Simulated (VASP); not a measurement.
# Y3F2: single point with PBE

Crystal: Y3F2.

```
CELL_PARAMETERS angstrom
6.41459 0.00000 0.00000
-3.20730 5.55520 0.00000
0.00000 0.00000 4.30113
ATOMIC_POSITIONS crystal
Y 0.33333 0.66667 0.00000
Y 0.66667 0.33333 0.00000
Y 0.00000 0.00000 0.00000
F 0.33333 0.66667 0.50000
F 0.66667 0.33333 0.50000
```

The cell was generated, and may not be a known phase.

| Quantity | Value |
| --- | --- |
| Program | VASP 6.6.1 |
| Task | single point |
| Functional | PBE |
| Potentials or basis | VASP PAW PBE potentials, release 64 (Y_sv, F) |
| Cutoff | 600 eV |
| k mesh | 4 × 4 × 3 |
| Occupations | gaussian, width 0.2 eV |
| Spin | no spin polarisation |
| Dipole correction | no |
| Further INCAR settings | ALGO = Normal; EDIFF = 1e-06; NBANDS = 32 |

```json
{
  "Pressure": "0.2 GPa",
  "Band gap on the k mesh": "zero (an odd number of electrons rules out a gap without spin polarisation)"
}
```

Stress tensor (GPa, compression positive):
```
0.27 0.00 0.00
0.00 0.27 0.00
0.00 0.00 0.06
```

Levels at points of the mesh, in eV from the Fermi level:
| k point | band 20 | band 21 | band 22 | band 23 | band 24 | band 25 | band 26 | band 27 |
| --- | --- | --- | --- | --- | --- | --- | --- | --- |
| (0.00, 0.00, 0.00) | -6.53 | -3.76 | -0.39 | -0.13 | -0.13 | 0.13 | 0.13 | 1.34 |
| (0.50, 0.00, 0.00) | -6.50 | -2.32 | -1.92 | -1.39 | 0.01 | 0.13 | 0.17 | 0.82 |

It took 2.7 min on 1 thread of Intel(R) Xeon(R) Processor (Emerald Rapids), with other jobs on the host, peak memory 0.33 GiB.

Caveat: the k points lie up to 0.49 Å⁻¹ apart, too coarse for converged energies and pressures of a metal.
